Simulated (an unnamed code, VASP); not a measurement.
# CsH: VASP beside the unnamed code

The input POSCAR:

```
CsH
1.0
    0.1421992977      3.5325186762      3.5325186762
    3.5325186762      0.1421992977      3.5325186762
    3.5325186762      3.5325186762      0.1421992977
Cs H
1 1
Direct
    0.0039655120      0.0039655120      0.0039655120
    0.2460344880      0.2460344880      0.2460344880
```

Contents of INCAR.step1:

```
  ALGO = Normal
  EDIFF = 1E-5
  ENCUT = 520
  GGA = PE
  ISIF = 2
  ISMEAR = 0
  LASPH = T
  LCHARG = F
  LREAL = F
  LWAVE = T
  NBANDS = 12
  NELM = 100
  PREC = Accurate
  SIGMA = 0.01
```

The input INCAR.step2:

```
  ALGO = Normal
  EDIFF = 1E-6
  ENCUT = 520
  GGA = PE
  HFSCREEN = 0.2079
  ISIF = 2
  ISMEAR = 0
  ISTART = 1
  LASPH = T
  LCHARG = F
  LHFCALC = T
  LREAL = F
  LWAVE = F
  NBANDS = 12
  NELM = 100
  PREC = Accurate
  PRECFOCK = Normal
  SIGMA = 0.01
```

KPOINTS

```
k-points
0
Gamma
  4 4 4
```

Input for the unnamed code:

```yaml
crystal:
  lattice:
    - [0.1421992977, 3.5325186762, 3.5325186762]
    - [3.5325186762, 0.1421992977, 3.5325186762]
    - [3.5325186762, 3.5325186762, 0.1421992977]
  atoms:
    - { symbol: Cs, position: [0.003965512, 0.003965512, 0.003965512] }
    - { symbol: H, position: [0.246034488, 0.246034488, 0.246034488] }
kpoints:
  mp_grid: { grid: [4, 4, 4] }
  band_path:
    path:
      - [0.0, 0.0, 0.0]
      - [-0.5, -0.5, 0.0]
      - [-0.375, -0.375, 0.25]
      - [-0.375, 0.0, 0.375]
      - [0.0, 0.0, 0.5]
      - [-0.5, -0.25, 0.25]
      - [0.25, -0.5, -0.260417]
      - [0.0, 0.5, 0.5]
    npoints: 1
hamiltonian:
  xc: hse06
scf:
  occupations: { method: fixed }
  n_extra_bands: 4
output:
  forces: true
  stress: true
  eigenvalues: true
```

Change from the starting cell: epitaxial_111 strain -3.0%.

Alike in both runs: task single point; functional HSE06; k mesh 4 × 4 × 4; no spin polarisation.

```csv
,VASP,unnamed code
version,VASP 6.6.1,unnamed code
potentials or method,"VASP PAW PBE potentials, release 64 (Cs_sv, H)","plane waves, PAW"
plane-wave cutoff (eV),520,420
occupations,"gaussian, width 0.01 eV",fixed
valence electrons in the cell,10,10
```

|  | VASP | unnamed code | unnamed code less VASP |
| --- | --- | --- | --- |
| gap on the k mesh at the Fermi level (eV) | 3.77 | 3.77 | +0.001 |
| pressure (GPa) | 0.2 | 0.2 | +0.01 |
| traceless stress, the component that is largest in VASP (GPa) | -0.13 | -0.13 | +0.001 |
| rms of the force components (eV/Å) | 0.004 | 0.004 | 0.0000 |

Atom by atom the forces differ by 0.000 eV/Å (rms over components). The unnamed code's warnings: stress exchange threshold loose, stress scf threshold loose.

Neither program's run includes spin-orbit coupling.

Cost of the runs:

|  | VASP | unnamed code |
| --- | --- | --- |
| wall time | not given | 39 s |
| run on | 1 core | 2 threads |
| processor | Intel Xeon 6975P-C (Granite Rapids) | Intel Xeon Platinum 8375C (Ice Lake) |
| launch command | `mpirun -np 1 vasp_std > vasp.out` | `dft run input.yaml --threads 2 --pin off --max-ram 2211MiB --backend cpu --events-out ev --progress --plain --runs-dir out` |

Each time is that of a single run on a host shared with other jobs, which can slow it. A time includes anything else that the run computed. The unnamed code was a development build. These times show the scale of the cost.
